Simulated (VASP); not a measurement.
# C (I4_1/amd) in VASP: notebook, part 2 of 2

VASP 6.6.1.

## (4) Relaxation of the atoms, LDA (strained cell)

INCAR reads:

```
ALGO     = Normal         # electronic algorithm
EDIFF    = 1E-7           # SCF threshold, eV
EDIFFG   = -0.002         # ionic threshold
ENCUT    = 520            # plane-wave cutoff, eV
GGA      = CA             # functional
GGA_COMPAT= F            
IBRION   = 2              # ionic algorithm
ISIF     = 2              # what is computed and relaxed
ISMEAR   = 0              # smearing method
LASPH    = T              # aspherical terms in the spheres
LCHARG   = F              # write CHGCAR
LREAL    = F              # projectors in reciprocal space
LWAVE    = F              # write WAVECAR
NELM     = 120            # most SCF steps
NELMIN   = 4            
NSW      = 60             # ionic steps
PREC     = Accurate       # precision mode
SIGMA    = 0.02           # smearing width, eV
```

KPOINTS reads:

```
k-points
0
Gamma
  10 10 10
```

POSCAR reads:

```
C
1.0
    0.0000000000      1.7480899694      1.7706849890
    1.7480899694      0.0000000000      1.7706849890
    1.7480899694      1.7480899694      0.0000000000
C
2
Direct
    0.0000000000      0.0000000000      0.0000000000
    0.2500000000      0.2500000000      0.2500000000
```

Potentials or basis: VASP PAW LDA potentials, release 64 (C).

Launch:

```bash
$ cat potpaw_LDA.64/C/POTCAR > POTCAR
$ mpirun -np 1 vasp_std > vasp.out
```

OUTCAR:

```text
EDIFF = 1E-7
   EDIFFG = -0.002
   ENCUT = 520
   GGA = CA
   IBRION = 2
   ISIF = 2
   ISMEAR = 0
   LASPH = T
   LREAL = F
   NELM = 120
   NELMIN = 4
   NSW = 60
   PREC = Accurate

 ion  position               nearest neighbor table
   1  0.000  0.000  0.000-   2 1.52   2 1.52   2 1.52   2 1.52
   2  0.250  0.250  0.250-   1 1.52   1 1.52   1 1.52   1 1.52

  LATTYP: Found a body centered tetragonal cell.
 ALAT       =     2.4721725430
 C/A-ratio  =     1.4324930467

  Lattice vectors:

 A1 = (  -1.7480899694,   0.0000000000,   1.7706849890)
 A2 = (   1.7480899694,   0.0000000000,   1.7706849890)
 A3 = (   0.0000000000,   1.7480899694,  -1.7706849890)

Analysis of symmetry for initial positions (statically):
=====================================================================
 Subroutine PRICEL returns:
 Original cell was already a primitive cell.

 Routine SETGRP: Setting up the symmetry group for a
 body centered tetragonal supercell.

 Subroutine GETGRP returns: Found 16 space group operations
 (whereof  8 operations were pure point group operations)
 out of a pool of 16 trial point group operations.

[... 172 lines left out ...]
 k-point     1 :       0.0000    0.0000    0.0000
  band No.  band energies     occupation
      1     -11.5308      2.00000
      2      10.2902      2.00000
      3      10.4931      2.00000
      4      10.4931      2.00000
      5      16.0499      0.00000
      6      16.0499      0.00000
      7      16.2096      0.00000
      8      25.0716      0.00000
[... 243 lines left out ...]
 k-point    24 :       0.4000    0.3000    0.0000
  band No.  band energies     occupation
      1      -6.8626      2.00000
      2       2.2345      2.00000
      3       4.2141      2.00000
      4       4.9482      2.00000
      5      15.5216      0.00000
      6      18.6900      0.00000
      7      24.9097      0.00000
      8      25.0157      0.00000

 [... further k-points ...]

------------------------ aborting loop because EDIFF is reached ----------------------------------------

  FORCE on cell =-STRESS in cart. coord.  units (eV):
  Direction    XX          YY          ZZ          XY          YZ          ZX
  --------------------------------------------------------------------------------------
  -------------------------------------------------------------------------------------
  Total        0.9717087      0.9717087      0.1174868      0.0000000      0.0000000      0.0000000
  in kB      143.8625665    143.8625665     17.3940569      0.0000000      0.0000000      0.0000000
  external PRESSURE =     101.7063966 kB  Pullay stress =       0.0000000 kB

 VOLUME and BASIS-vectors are now :
 -----------------------------------------------------------------------------
  energy-cutoff  :      520.00
  volume of cell :       10.82
      direct lattice vectors                 reciprocal lattice vectors
     0.000000000  1.748089969  1.770684989    -0.286026468  0.286026468  0.282376596
     1.748089969  0.000000000  1.770684989     0.286026468 -0.286026468  0.282376596
     1.748089969  1.748089969  0.000000000     0.286026468  0.286026468 -0.282376596

 POSITION                                       TOTAL-FORCE (eV/Angst)
 -----------------------------------------------------------------------------------
      0.00000      0.00000      0.00000         0.000000      0.000000      0.000000
      0.87404      0.87404      0.88534         0.000000      0.000000     -0.000000
 -----------------------------------------------------------------------------------
    total drift:                                0.000000      0.000000      0.000000

  FREE ENERGIE OF THE ION-ELECTRON SYSTEM (eV)
  ---------------------------------------------------
  free  energy   TOTEN  =       -20.2341250092 eV

  energy  without entropy=      -20.2341250092  energy(sigma->0) =      -20.23412501

 reached required accuracy - stopping structural energy minimisation
```

It used 10 s of CPU time on 1 thread of Intel(R) Xeon(R) Processor (Emerald Rapids), with other jobs on the host.

What came out:

| Quantity | Value |
| --- | --- |
| Free energy | -20.2341 eV |
| Pressure after relaxing | 10.2 GPa |
| Band gap on the k mesh | 4.07 eV (least direct gap 5.56 eV) |

Final structure:
```
C
1.0
     0.00000    1.74809    1.77068
     1.74809    0.00000    1.77068
     1.74809    1.74809    0.00000
C
2
Direct
  0.00000 0.00000 0.00000
  0.25000 0.25000 0.25000
```

Levels at points of the mesh, in eV from the valence-band top:
```csv
k point,band 2,band 3,band 4,band 5,band 6,band 7
"(0.00, 0.00, 0.00)",-0.20,0.00,0.00,5.56,5.56,5.72
"(0.50, 0.00, 0.00)",-13.96,-3.10,-2.86,8.40,8.58,9.65
"(0.50, 0.50, 0.00)",-13.15,-6.51,-6.51,4.95,4.95,17.24
"(0.50, 0.00, 0.50)",-12.94,-6.71,-6.71,4.64,4.64,17.30
```

Caveat: the cell differs from its parent crystal (strained cell). A k mesh can miss the band edges.

## (5) Relaxation of the atoms, LDA (strained cell)

INCAR reads:

```
SYSTEM = C
ALGO = Normal
EDIFF = 1E-7
EDIFFG = -0.002
ENCUT = 520
GGA_COMPAT = .FALSE.
IBRION = 2
ISIF = 2
ISMEAR = 0
LASPH = .TRUE.
LCHARG = .FALSE.
LREAL = .FALSE.
LWAVE = .FALSE.
NELM = 120
NELMIN = 4
NSW = 60
PREC = Accurate
SIGMA = 0.02
```

KPOINTS reads:

```
k-points
0
G
  10 10 10
  0 0 0
```

POSCAR reads:

```
C
1.0
    0.0000000000      1.7480899694      1.7705200701
    1.7480899694      0.0000000000      1.7705200701
    1.7480899694      1.7480899694      0.0000000000
C
2
Direct
    0.0000000000      0.0000000000      0.0000000000
    0.2500000000      0.2500000000      0.2500000000
```

Potentials or basis: VASP PAW LDA potentials, release 64 (C).

Launch:

```bash
$ cat potpaw_LDA.64/C/POTCAR > POTCAR
$ mpirun -np 1 vasp_std > vasp.out
```

OUTCAR:

```text
SYSTEM = C
   EDIFF = 1E-7
   EDIFFG = -0.002
   ENCUT = 520
   IBRION = 2
   ISIF = 2
   ISMEAR = 0
   LASPH = .TRUE.
   LREAL = .FALSE.
   NELM = 120
   NELMIN = 4
   NSW = 60
   PREC = Accurate

 ion  position               nearest neighbor table
   1  0.000  0.000  0.000-   2 1.52   2 1.52   2 1.52   2 1.52
   2  0.250  0.250  0.250-   1 1.52   1 1.52   1 1.52   1 1.52

  LATTYP: Found a body centered tetragonal cell.
 ALAT       =     2.4721725430
[... 459 lines left out ...]

  FORCE on cell =-STRESS in cart. coord.  units (eV):
  Direction    XX          YY          ZZ          XY          YZ          ZX
  --------------------------------------------------------------------------------------
  -------------------------------------------------------------------------------------
  Total        0.9727014      0.9727014      0.1247380      0.0000000      0.0000000      0.0000000
  in kB      144.0229599    144.0229599     18.4693189      0.0000000      0.0000000      0.0000000
  external PRESSURE =     102.1717462 kB  Pullay stress =       0.0000000 kB

 VOLUME and BASIS-vectors are now :
 -----------------------------------------------------------------------------
  energy-cutoff  :      520.00
  volume of cell :       10.82
      direct lattice vectors                 reciprocal lattice vectors
     0.000000000  1.748089969  1.770520070    -0.286026468  0.286026468  0.282402899
     1.748089969  0.000000000  1.770520070     0.286026468 -0.286026468  0.282402899
     1.748089969  1.748089969  0.000000000     0.286026468  0.286026468 -0.282402899

 POSITION                                       TOTAL-FORCE (eV/Angst)
 -----------------------------------------------------------------------------------
      0.00000      0.00000      0.00000         0.000000      0.000000     -0.000000
      0.87404      0.87404      0.88526         0.000000      0.000000      0.000000
 -----------------------------------------------------------------------------------
    total drift:                                0.000000      0.000000      0.000000

  FREE ENERGIE OF THE ION-ELECTRON SYSTEM (eV)
  ---------------------------------------------------
  free  energy   TOTEN  =       -20.2341137227 eV

  energy  without entropy=      -20.2341137227  energy(sigma->0) =      -20.23411372

 reached required accuracy - stopping structural energy minimisation
```

OSZICAR:

```text
N       E                     dE             d eps       ncg     rms          rms(c)
DAV:   1    -0.312836462278E+01   -0.31284E+01   -0.50522E+03  1696   0.986E+02
DAV:   2    -0.210405169932E+02   -0.17912E+02   -0.17101E+02  2552   0.110E+02
DAV:   3    -0.211434823822E+02   -0.10297E+00   -0.10297E+00  1776   0.109E+01
DAV:   4    -0.211436337591E+02   -0.15138E-03   -0.15138E-03  2408   0.445E-01
DAV:   5    -0.211436337830E+02   -0.23887E-07   -0.23887E-07  1760   0.440E-03    0.605E+00
DAV:   6    -0.204689417208E+02    0.67469E+00   -0.54727E-01  1704   0.579E+00    0.353E+00
DAV:   7    -0.202349051250E+02    0.23404E+00   -0.60294E-01  1992   0.605E+00    0.810E-01
DAV:   8    -0.202341140225E+02    0.79110E-03   -0.23408E-03  1656   0.590E-01    0.259E-02
DAV:   9    -0.202341127125E+02    0.13099E-05   -0.12608E-05  2176   0.385E-02    0.236E-02
DAV:  10    -0.202341137475E+02   -0.10349E-05   -0.50824E-07  1840   0.838E-03    0.332E-03
DAV:  11    -0.202341137227E+02    0.24787E-07   -0.20979E-08  1248   0.140E-03
   1 F= -.20234114E+02 E0= -.20234114E+02  d E =-.202341E+02
```

CONTCAR:

```text
C
   1.00000000000000
     0.0000000000000000    1.7480899694000001    1.7705200700999999
     1.7480899694000001    0.0000000000000000    1.7705200700999999
     1.7480899694000001    1.7480899694000001    0.0000000000000000
  C
     2
Direct
     0.0000000000000000    0.0000000000000000    0.0000000000000000
     0.2500000000000000    0.2500000000000000    0.2500000000000000

  0.00000000E+00  0.00000000E+00  0.00000000E+00
  0.00000000E+00  0.00000000E+00  0.00000000E+00
```

Run time: 9 s. Hardware: 1 thread of Intel Xeon 8481C, shared host; peak memory 0.11 GiB.

What came out:

```
Free energy             : -20.2341 eV
Pressure after relaxing : 10.2 GPa
Band gap on the k mesh  : 4.07 eV (least direct gap 5.56 eV)
```

Final structure:
```
C
1.0
     0.00000    1.74809    1.77052
     1.74809    0.00000    1.77052
     1.74809    1.74809    0.00000
C
2
Direct
  0.00000 0.00000 0.00000
  0.25000 0.25000 0.25000
```

Caveat: the cell differs from its parent crystal (strained cell). A k mesh can miss the band edges.

## (6) The runs side by side

```csv
task,cell,cutoff (eV),smearing,gap on the mesh (eV),pressure (GPa)
single point,as given,600,gaussian 0.01 eV,4.07,9.4
single point,as given,600,gaussian 0.02 eV,4.07,9.3
relaxation of the atoms,atoms relaxed,520,gaussian 0.02 eV,4.07,10.2
```

Alike in all rows: level LDA; potentials or basis VASP PAW LDA potentials, release 64 (C); no spin polarisation; k mesh 10 × 10 × 10.

Caveats: the stress differs along the axes, from 1 to 14 GPa (at least some runs).

Total energies depend on the potentials used, so only differences within one code and one set of settings carry meaning.
